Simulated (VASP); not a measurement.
Si2Mo3 (an interface model): single point with LDA

Si2Mo3 (an interface model):

```
Si Mo
1.0
     3.17521    0.00000    0.00000
     0.00000    3.17521    0.00000
     0.00000    0.00000   24.71430
Si Mo
4 6
Direct
  0.00000 0.00000 0.24277
  0.00000 0.00000 0.34292
  0.50000 0.50000 0.39551
  0.50000 0.50000 0.50370
  0.50000 0.50000 0.28970
  0.00000 0.00000 0.44633
  0.00000 0.00000 0.56060
  0.50000 0.50000 0.61781
  0.00000 0.00000 0.68367
  0.50000 0.50000 0.73532
```

| Property | Result |
| --- | --- |
| Program | VASP 6.6.1 |
| Task | single point |
| Functional | LDA |
| Potentials or basis | VASP PAW LDA potentials, release 64 (Si, Mo_sv) |
| Cutoff | 400 eV |
| k mesh | 7 × 7 × 1 |
| Occupations | methfessel-paxton, width 0.1 eV |
| Spin | no spin polarisation |

| Property | Result |
| --- | --- |
| Largest force | 0.101 eV/Å |
| Band gap on the k mesh | zero (bands 50 and 51 overlap by 0.80 eV) |

Forces in eV/Å, atoms in the order of the input:
```
Si   0.000  0.000 -0.030
Si   0.000  0.000  0.014
Si   0.000  0.000 -0.022
Si   0.000  0.000 -0.001
Mo   0.000  0.000 -0.008
Mo   0.000  0.000 -0.013
Mo   0.000  0.000 -0.028
Mo   0.000  0.000  0.017
Mo   0.000  0.000 -0.029
Mo   0.000  0.000  0.101
```

Levels at points of the mesh, in eV from the Fermi level:
| k point | band 46 | band 47 | band 48 | band 49 | band 50 | band 51 | band 52 | band 53 | band 54 | band 55 |
| --- | --- | --- | --- | --- | --- | --- | --- | --- | --- | --- |
| (0.00, 0.00, 0.00) | -0.75 | -0.36 | -0.27 | -0.27 | 0.03 | 0.27 | 0.27 | 0.56 | 0.91 | 1.38 |

Wall time 13 min on 1 thread of Intel Xeon 8259CL, with other jobs on the host, peak memory 0.27 GiB.
